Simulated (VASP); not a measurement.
# HgTe (P3_121) in VASP: further runs

Runs on HgTe. Level: PBE. Tasks: single point, relaxation of cell and atoms.

Program: VASP 6.6.1. These are calculated values, not measurements. Logs are shortened: lines on timing, memory, paths and dates and some standing lists are left out, and cuts for length are marked.

### Step 1. The cell of the first run

The structure is trigonal, space group P3_121 (No. 152). Conventional cell: a = 4.655 Å, b = 4.655 Å, c = 10.423 Å, α = 90.00°, β = 90.00°, γ = 120.00°. Within 3.6 Å of Hg (site symmetry 2) lie 4 Te at 2.72 to 3.33 Å. Te (site symmetry 2) has 4 Hg at 2.72 to 3.33 Å within 3.6 Å.

### Step 2. Single point, PBE

The input, INCAR:

```
  PREC = Accurate
  ENCUT = 520
  EDIFF = 1E-6
  ISMEAR = 0
  SIGMA = 0.02
  LREAL = False
  LASPH = True
  NELM = 60
  ALGO = Normal
  ISIF = 2
  LWAVE = False
  LCHARG = False
  GGA = PE
  NBANDS = 36
```

The input, KPOINTS:

```
regular mesh
0
Gamma
  6 6 4
```

The input, POSCAR:

```
HgTe
1.0
    4.6554375016      0.0000000000      0.0000000000
   -2.3277187508      4.0317271421      0.0000000000
    0.0000000000      0.0000000000     10.4231886400
Hg Te
3 3
Direct
    0.3161415300      0.3161415300      0.0000000000
    0.0000000000      0.6838584700      0.6666666700
    0.6838584700      0.0000000000      0.3333333300
    0.4855709500      0.4855709500      0.5000000000
    0.0000000000      0.5144290500      0.1666666700
    0.5144290500      0.0000000000      0.8333333300
```

Potentials or basis: VASP PAW PBE potentials, release 64 (Hg, Te).

Command:

```bash
$ cat potpaw_PBE.64/Hg/POTCAR potpaw_PBE.64/Te/POTCAR > POTCAR
$ mpirun -np 1 vasp_std > vasp.out
```

OUTCAR:

```text
PREC = Accurate
   ENCUT = 520
   EDIFF = 1E-6
   ISMEAR = 0
   LREAL = False
   LASPH = True
   NELM = 60
   ISIF = 2
   GGA = PE

 ion  position               nearest neighbor table
   1  0.316  0.316  0.000-   6 2.72   5 2.72   6 3.33   5 3.33   5 3.69   6 3.69
   2  0.000  0.684  0.667-   6 2.72   4 2.72   6 3.33   4 3.33   6 3.69   4 3.69
   3  0.684  0.000  0.333-   5 2.72   4 2.72   5 3.33   4 3.33   5 3.69   4 3.69
   4  0.486  0.486  0.500-   3 2.72   2 2.72   3 3.33   2 3.33   2 3.69   3 3.69
   5  0.000  0.514  0.167-   3 2.72   1 2.72   3 3.33   1 3.33   3 3.69   1 3.69
   6  0.514  0.000  0.833-   2 2.72   1 2.72   2 3.33   1 3.33   2 3.69   1 3.69

  LATTYP: Found a hexagonal cell.
 ALAT       =     4.6554375016
 C/A-ratio  =     2.2389278422

  Lattice vectors:

 A1 = (   4.6554375016,   0.0000000000,   0.0000000000)
 A2 = (  -2.3277187508,   4.0317271421,   0.0000000000)
 A3 = (   0.0000000000,   0.0000000000,  10.4231886400)

Analysis of symmetry for initial positions (statically):
=====================================================================
 Subroutine PRICEL returns:
 Original cell was already a primitive cell.

 Routine SETGRP: Setting up the symmetry group for a
 hexagonal supercell.

 Subroutine GETGRP returns: Found  6 space group operations
 (whereof  2 operations were pure point group operations)
 out of a pool of 24 trial point group operations.

The static configuration has the point symmetry C_2 .
 The point group associated with its full space group is D_3 .

Analysis of symmetry for dynamics (positions and initial velocities):
=====================================================================
 Subroutine PRICEL returns:
 Original cell was already a primitive cell.

 Routine SETGRP: Setting up the symmetry group for a
 hexagonal supercell.

 Subroutine GETGRP returns: Found  6 space group operations
 (whereof  2 operations were pure point group operations)
 out of a pool of 24 trial point group operations.

The dynamic configuration has the point symmetry C_2 .
 The point group associated with its full space group is D_3 .

 Subroutine INISYM returns: Found  6 space group operations
 (whereof  2 operations are pure point group operations),
 and found     1 'primitive' translations

----------------------------------------------------------------------------------------

[... 100 lines left out ...]
   LREAL  =      F    real-space projection
   EDIFFG = 0.1E-04   stopping-criterion for IOM
   NSW    =      0    number of steps for IOM
   IBRION =     -1    ionic relax: 0-MD 1-quasi-New 2-CG
   NFREE  =      0    steps in history (QN), initial steepest desc. (CG)
   ISIF   =      2    stress and relaxation
   ISYM   =      2    0-nonsym 1-usesym 2-fastsym
   POTIM  = 0.5000    time-step for ionic-motion
   TEBEG  =    0.0;   TEEND  =   0.0 temperature during run
   PSTRESS=    0.0 pullay stress
   NELECT =      54.0000    total number of electrons
   NUPDOWN=      -1.0000    fix difference up-down
   EMIN   =  10.00;   EMAX   =-10.00  energy-range for DOS
   EFERMI =   0.00;   METHOD = LEGACY
   ISMEAR =     0;   SIGMA  =   0.02  broadening in eV -4-tet -1-fermi 0-gaus
   EFERMI_NEDOS =   21; number of points for ismear=-14 and -15
   IALGO  =     38    algorithm
   IMIX   =      4    mixing-type and parameters
     AMIX     =   0.40;   BMIX     =  1.00
     AMIX_MAG =   1.60;   BMIX_MAG =  1.00
  volume/ion in A,a.u.               =      32.61       220.04
  Fermi-wavevector in a.u.,A,eV,Ry     =   1.065914  2.014285 15.458556  1.136172
  Thomas-Fermi vector in A             =   2.201481
   LORBIT       =      0    0 simple, 1 ext, 2 COOP (PROOUT), +10 PAW based schemes
   GGA     = PE    functional components
   LHFCALC =     F    Hartree Fock is set to
   AEXX    =    0.0000 exact exchange contribution
   IVDW    =     0    specifies the selected vdW correction
   LEPSILON=     F    determine dielectric tensor
   LRPA    =     F    only Hartree local field effects (RPA)
 non-spin polarized calculation
 Gauss-broadening in eV      SIGMA  =   0.02
  energy-cutoff  :      520.00
  volume of cell :      195.64
 maximum number of plane-waves:      5293
 NGX is ok and might be reduce to    36
   NGX = 17   NGY = 17   NGZ = 39

 number of electron      53.9999996 magnetization

 Free energy of the ion-electron system (eV)
  ---------------------------------------------------
  ext. energy  EPLUGINS =         0.00000000
  ---------------------------------------------------
  free energy    TOTEN  =       -10.57275247 eV

  energy without entropy =      -10.57275247  energy(sigma->0) =      -10.57275247

 E-fermi :   3.3785     XC(G=0):  -9.1036

 val. band max:        3.2441671059   @ k =   0.0000   0.0000   0.5000
 cond. band min:       3.8735053112   @ k =   0.0000   0.0000   0.0000
 fundamental gap:      0.6293382054
 Fermi energy:         3.3785081673

 k-point     1 :       0.0000    0.0000    0.0000
  band No.  band energies     occupation
      1      -8.6240      2.00000
      2      -7.7788      2.00000
      3      -7.7788      2.00000
      4      -4.0329      2.00000
      5      -4.0329      2.00000
      6      -3.7643      2.00000
[... 925 lines left out ...]
     35       9.1705      0.00000
     36       9.1705      0.00000

------------------------ aborting loop because EDIFF is reached ----------------------------------------

  FORCE on cell =-STRESS in cart. coord.  units (eV):
  Direction    XX          YY          ZZ          XY          YZ          ZX
  --------------------------------------------------------------------------------------
  -------------------------------------------------------------------------------------
  Total        1.4749015      1.4749015      1.3555267      0.0000000      0.0000000     -0.0000000
  in kB       12.0787323     12.0787323     11.1011108      0.0000000      0.0000000     -0.0000000
  external PRESSURE =      11.7528585 kB  Pullay stress =       0.0000000 kB

 VOLUME and BASIS-vectors are now :
 -----------------------------------------------------------------------------
  energy-cutoff  :      520.00
  volume of cell :      195.64
      direct lattice vectors                 reciprocal lattice vectors
     4.655437502  0.000000000  0.000000000     0.214802583  0.124016329  0.000000000
    -2.327718751  4.031727142  0.000000000     0.000000000  0.248032658  0.000000000
     0.000000000  0.000000000 10.423188640     0.000000000  0.000000000  0.095939931

 POSITION                                       TOTAL-FORCE (eV/Angst)
 -----------------------------------------------------------------------------------
      0.73589      1.27460      0.00000         0.016016      0.027741      0.000000
     -1.59183      2.75713      6.94879         0.016016     -0.027741      0.000000
      3.18366      0.00000      3.47440        -0.032032      0.000000     -0.000000
      1.13027      1.95769      5.21159        -0.089510     -0.155035      0.000000
     -1.19745      2.07404      1.73720        -0.089510      0.155035     -0.000000
      2.39489      0.00000      8.68599         0.179020      0.000000      0.000000
 -----------------------------------------------------------------------------------
    total drift:                                0.000015     -0.000015      0.000000

  FREE ENERGIE OF THE ION-ELECTRON SYSTEM (eV)
  ---------------------------------------------------
  free  energy   TOTEN  =       -10.5727524655 eV

  energy  without entropy=      -10.5727524655  energy(sigma->0) =      -10.57275247
```

stdout:

```text
POSCAR found type information on POSCAR HgTe
 POSCAR found :  2 types and       6 ions
 scaLAPACK will be used
 LDA part: xc-table for (Slater+PW92), standard interpolation
 POSCAR, INCAR and KPOINTS ok, starting setup
 FFT: planning ... GRIDC
 FFT: planning ... GRID_SOFT
 FFT: planning ... GRID
 WAVECAR not read
 entering main loop
```

It took 90 s on 1 thread of AMD EPYC 9R45 (Zen 5), shared host; peak memory 0.36 GiB.

What came out:

| Property | Result |
| --- | --- |
| Free energy | -10.5728 eV |
| Pressure | 1.2 GPa |
| Largest force | 0.179 eV/Å |
| Band gap on the k mesh | 0.63 eV, indirect (least direct gap 0.81 eV) |

Forces on the atoms (eV/Å):
```
Hg   0.016  0.028  0.000
Hg   0.016 -0.028  0.000
Hg  -0.032  0.000  0.000
Te  -0.090 -0.155  0.000
Te  -0.090  0.155  0.000
Te   0.179  0.000  0.000
```

Stress tensor (GPa, compression positive):
```
1.21 0.00 0.00
0.00 1.21 0.00
0.00 0.00 1.11
```

Levels at points of the mesh, in eV from the valence-band top:
```tsv
k point	band 23	band 24	band 25	band 26	band 27	band 28	band 29	band 30	band 31	band 32
(0.00, 0.00, 0.00)	-1.22	-1.22	-0.20	-0.18	-0.18	0.63	2.19	2.19	3.11	3.11
(0.50, 0.00, 0.00)	-2.34	-2.00	-1.32	-1.05	-0.87	0.75	1.59	1.79	2.62	4.36
(0.00, 0.00, 0.50)	-1.26	-1.26	-0.27	-0.27	0.00	1.46	1.46	2.15	2.67	4.08
(0.50, 0.00, 0.50)	-2.31	-2.01	-1.90	-1.05	-0.78	1.02	1.60	2.40	2.64	3.74
```

Caveat: spin-orbit coupling is left out, which moves the levels of the heavy elements. PBE gaps usually lie below the measured ones, often by a third to a half.

### Step 3. Single point, PBE

This run uses another cell than the first one, of 71.15 Å³/atom, 2.182 times its volume.

The input, INCAR:

```
SYSTEM = HgTe
ALGO = Normal
EDIFF = 1E-6
ENCUT = 520
GGA = PE
ISIF = 2
ISMEAR = 0
LASPH = .True.
LCHARG = .False.
LREAL = .False.
LWAVE = .False.
NBANDS = 36
NELM = 60
PREC = Accurate
SIGMA = 0.02
```

The input, KPOINTS:

```
k-points
0
Gamma
  1 1 1
  0 0 0
```

The input, POSCAR:

```
HgTe
1.0
    7.7852465950      0.0000000000      0.0000000000
   -3.8926232975      6.7422213260      0.0000000000
    0.0000000000      0.0000000000      8.1325471076
Hg Te
3 3
Direct
    0.1665472753      0.1665472753      0.0000000000
    0.0000000000      0.8334527247      0.6666666667
    0.8334527247      0.0000000000      0.3333333333
    0.6609463500      0.6609463500      0.5000000000
    0.0000000000      0.3390536500      0.1666666667
    0.3390536500      0.0000000000      0.8333333333
```

Potentials or basis: VASP PAW PBE potentials, release 64 (Hg, Te).

Command:

```bash
$ cat potpaw_PBE.64/Hg/POTCAR potpaw_PBE.64/Te/POTCAR > POTCAR
$ mpirun -np 1 vasp_gam > vasp.out
```

It took 35 s on 1 thread of Intel Xeon Platinum 8488C (Sapphire Rapids), shared host; peak memory 0.47 GiB.

The run converged. Its results:

- Free energy: -10.0024 eV
- Pressure: 0.1 GPa
- Largest force: 0.063 eV/Å
- Band gap on the k mesh: 2.51 eV

Forces on the atoms (eV/Å):
```
Hg   0.000  0.000  0.000
Hg   0.000  0.000  0.000
Hg   0.000  0.000  0.000
Te  -0.031 -0.054  0.000
Te  -0.031  0.054  0.000
Te   0.063  0.000  0.000
```

Levels at points of the mesh, in eV from the valence-band top:
```tsv
k point	band 23	band 24	band 25	band 26	band 27	band 28	band 29	band 30	band 31	band 32
(0.00, 0.00, 0.00)	-1.05	-1.05	-0.09	-0.09	0.00	2.51	2.94	2.94	3.57	3.57
```

Caveat: the k points lie up to 0.93 Å⁻¹ apart; spin-orbit coupling is left out, which moves the levels of the heavy elements. A k mesh can miss the band edges.

### Step 4. Relaxation of cell and atoms, PBE

The input, INCAR:

```
PREC = Accurate ; ENCUT = 600
EDIFF = 1E-7 ; ISMEAR = 0
SIGMA = 0.02 ; LREAL = F
LASPH = T ; NELM = 60
ALGO = Normal ; ISIF = 3
LWAVE = F ; LCHARG = F
GGA = PE ; IBRION = 2
NSW = 80 ; EDIFFG = -0.01
```

The input, KPOINTS:

```
regular mesh
0
Gamma
  1 1 1
```

The input, POSCAR:

```
HgTe
1.0
    4.6554375016      0.0000000000      0.0000000000
   -2.3277187508      4.0317271421      0.0000000000
    0.0000000000      0.0000000000     10.4231886400
Hg Te
3 3
Direct
    0.3161415300      0.3161415300      0.0000000000
    0.0000000000      0.6838584700      0.6666666667
    0.6838584700      0.0000000000      0.3333333333
    0.4855709500      0.4855709500      0.5000000000
    0.0000000000      0.5144290500      0.1666666667
    0.5144290500      0.0000000000      0.8333333333
```

Potentials or basis: VASP PAW PBE potentials, release 64 (Hg, Te).

Command:

```bash
$ cat potpaw_PBE.64/Hg/POTCAR potpaw_PBE.64/Te/POTCAR > POTCAR
$ mpirun -np 1 vasp_gam > vasp.out
```

OUTCAR:

```text
PREC = Accurate
   ENCUT = 600
   EDIFF = 1E-7
   ISMEAR = 0
   LREAL = F
   LASPH = T
   NELM = 60
   ISIF = 3
   GGA = PE
   IBRION = 2
   NSW = 80
   EDIFFG = -0.01

 ion  position               nearest neighbor table
   1  0.316  0.316  0.000-   6 2.72   5 2.72   6 3.33   5 3.33   5 3.69   6 3.69
   2  0.000  0.684  0.667-   6 2.72   4 2.72   6 3.33   4 3.33   6 3.69   4 3.69
   3  0.684  0.000  0.333-   5 2.72   4 2.72   5 3.33   4 3.33   5 3.69   4 3.69
   4  0.486  0.486  0.500-   3 2.72   2 2.72   3 3.33   2 3.33   2 3.69   3 3.69
   5  0.000  0.514  0.167-   3 2.72   1 2.72   3 3.33   1 3.33   3 3.69   1 3.69
   6  0.514  0.000  0.833-   2 2.72   1 2.72   2 3.33   1 3.33   2 3.69   1 3.69

  LATTYP: Found a hexagonal cell.
 ALAT       =     4.6554375016
 C/A-ratio  =     2.2389278422

  Lattice vectors:

 A1 = (   4.6554375016,   0.0000000000,   0.0000000000)
[... 322 lines left out ...]
     31       4.6335      0.00000
     32       4.6335      0.00000

[... ionic steps 4 to 40 ...]

--------------------------------------- Ionic step       41  -------------------------------------------

 number of electron      54.0000012 magnetization

------------------------ aborting loop because EDIFF is reached ----------------------------------------
[... 75 lines left out ...]
--------------------------------------- Ionic step       43  -------------------------------------------

 number of electron      54.0000010 magnetization

 Free energy of the ion-electron system (eV)
  ---------------------------------------------------
  ext. energy  EPLUGINS =         0.00000000
  ---------------------------------------------------
  free energy    TOTEN  =        -9.86779992 eV

  energy without entropy =       -9.86779992  energy(sigma->0) =       -9.86779992

 E-fermi :  -1.3403     XC(G=0):  -6.0125

 val. band max:       -1.4396544699   @ k =   0.0000   0.0000   0.0000
 cond. band min:       1.0430761780   @ k =   0.0000   0.0000   0.0000
 fundamental gap:      2.4827306479
 Fermi energy:        -1.3402924696

 k-point     1 :       0.0000    0.0000    0.0000
  band No.  band energies     occupation
      1     -11.9614      2.00000
      2     -11.2367      2.00000
      3     -11.2367      2.00000
      4      -7.8435      2.00000
      5      -7.8435      2.00000
      6      -7.7228      2.00000
[... 57 lines left out ...]
  FREE ENERGIE OF THE ION-ELECTRON SYSTEM (eV)
  ---------------------------------------------------
  free  energy   TOTEN  =        -9.8677999215 eV

  energy  without entropy=       -9.8677999215  energy(sigma->0) =       -9.86779992

 reached required accuracy - stopping structural energy minimisation
```

OSZICAR:

```text
N       E                     dE             d eps       ncg     rms          rms(c)
DAV:   1     0.527691741635E+03    0.52769E+03   -0.28960E+04    64   0.173E+03
DAV:   2     0.500855968576E+02   -0.47761E+03   -0.46416E+03    72   0.389E+02
DAV:   3     0.577629856704E+00   -0.49508E+02   -0.48996E+02    80   0.974E+01
[... 535 lines left out ...]
DAV:   5    -0.986780464319E+01    0.96969E-04   -0.31308E-04    72   0.120E-01    0.571E-02
DAV:   6    -0.986780497431E+01   -0.33111E-06   -0.31292E-05    64   0.438E-02    0.313E-02
DAV:   7    -0.986780016693E+01    0.48074E-05   -0.16369E-05    64   0.305E-02    0.375E-03
DAV:   8    -0.986779999902E+01    0.16791E-06   -0.19636E-06    72   0.687E-03    0.431E-03
DAV:   9    -0.986779992153E+01    0.77486E-07   -0.64473E-08    40   0.120E-03
  43 F= -.98677999E+01 E0= -.98677999E+01  d E =-.676765E-03
```

CONTCAR:

```text
HgTe
   1.00000000000000
     7.4369826431189381    0.0000000000000000    0.0000000000000000
    -3.7184913215594690    6.4406158963951956   -0.0000000000000000
     0.0000000000000000   -0.0000000000000000    7.8073160229915430
  Hg              Te
     3     3
Direct
     0.1790984140077951    0.1790984140077858    0.0000000000000000
     0.0000000000000094    0.8209015859922140    0.6666666667000030
     0.8209015859921953    0.0000000000000000    0.3333333332999970
     0.6393387892938220    0.6393387892938620    0.5000000000000000
     0.9999999999999608    0.3606612107061385    0.1666666667000030
     0.3606612107062173    0.0000000000000000    0.8333333332999970

  0.00000000E+00  0.00000000E+00  0.00000000E+00
  0.00000000E+00  0.00000000E+00  0.00000000E+00
  0.00000000E+00  0.00000000E+00  0.00000000E+00
  0.00000000E+00  0.00000000E+00  0.00000000E+00
  0.00000000E+00  0.00000000E+00  0.00000000E+00
  0.00000000E+00  0.00000000E+00  0.00000000E+00
```

It took 13 min on 1 thread of Intel Xeon Platinum 8488C (Sapphire Rapids), shared host; peak memory 0.36 GiB.

Results:

- Free energy: -9.8678 eV
- Relaxed volume: 62.33 Å³/atom
- Relaxed cell: a = 7.437 Å, b = 7.437 Å, c = 7.807 Å, α = 90.00°, β = 90.00°, γ = 120.00°
- Space group after relaxing (to 0.05 Å): P3_121 (No. 152)
- Energy gained by relaxing: 1900.4 meV/atom
- Ionic steps: 43
- Pressure after relaxing: 0.0 GPa
- Largest force after relaxing: 0.008 eV/Å
- Band gap on the k mesh: 2.48 eV

Forces on the atoms (eV/Å):
```
Hg  -0.004 -0.007  0.000
Hg  -0.004  0.007  0.000
Hg   0.008  0.000  0.000
Te   0.002  0.004  0.000
Te   0.002 -0.004  0.000
Te  -0.005  0.000  0.000
```

Step by step:
| step | energy change (eV) | largest force (eV/Å) | pressure (GPa) | volume (Å³) |
| --- | --- | --- | --- | --- |
| 1 | 0.0000 | 0.5478 | 18.50 | 195.64 |
| 3 | -4.6597 | 1.3875 | -0.42 | 336.06 |
| 5 | -5.1524 | 1.4571 | -0.37 | 330.31 |
| 7 | -9.6436 | 1.1146 | -0.80 | 340.30 |
| 9 | -9.7144 | 1.7476 | 1.91 | 333.79 |
| 11 | -10.1778 | 1.1307 | 0.20 | 356.78 |
| 13 | -10.3381 | 1.1109 | -0.55 | 375.42 |
| 15 | -11.0508 | 0.6463 | 0.13 | 346.13 |
| 17 | -11.2963 | 0.4926 | 0.82 | 318.46 |
| 19 | -11.3342 | 0.0416 | -0.05 | 325.64 |
| 21 | -11.3798 | 0.0820 | -0.01 | 329.90 |
| 23 | -11.3805 | 0.0416 | 0.19 | 329.82 |
| 25 | -11.3819 | 0.0168 | 0.11 | 331.22 |
| 27 | -11.3884 | 0.0580 | 0.06 | 343.32 |
| 29 | -11.3896 | 0.0823 | 0.03 | 350.66 |
| 31 | -11.3918 | 0.0846 | -0.14 | 355.86 |
| 33 | -11.3949 | 0.0741 | -0.11 | 357.88 |
| 35 | -11.4008 | 0.0274 | 0.01 | 367.03 |
| 37 | -11.4011 | 0.0214 | 0.03 | 367.70 |
| 39 | -11.4017 | 0.0447 | 0.10 | 370.68 |
| 41 | -11.4019 | 0.0280 | 0.08 | 370.44 |
| 43 | -11.4024 | 0.0075 | 0.01 | 373.96 |

Final structure:
```
Hg Te
1.0
     7.43698    0.00000    0.00000
    -3.71849    6.44062    0.00000
     0.00000    0.00000    7.80732
Hg Te
3 3
Direct
  0.17910 0.17910 0.00000
  0.00000 0.82090 0.66667
  0.82090 0.00000 0.33333
  0.63934 0.63934 0.50000
  0.00000 0.36066 0.16667
  0.36066 0.00000 0.83333
```

Caveat: the k points lie up to 0.98 Å⁻¹ apart in the final cell; the volume moved by over 15 % at a fixed basis, so the end points are rough; spin-orbit coupling is left out, which moves the levels of the heavy elements.

[end of part 1 of 2]
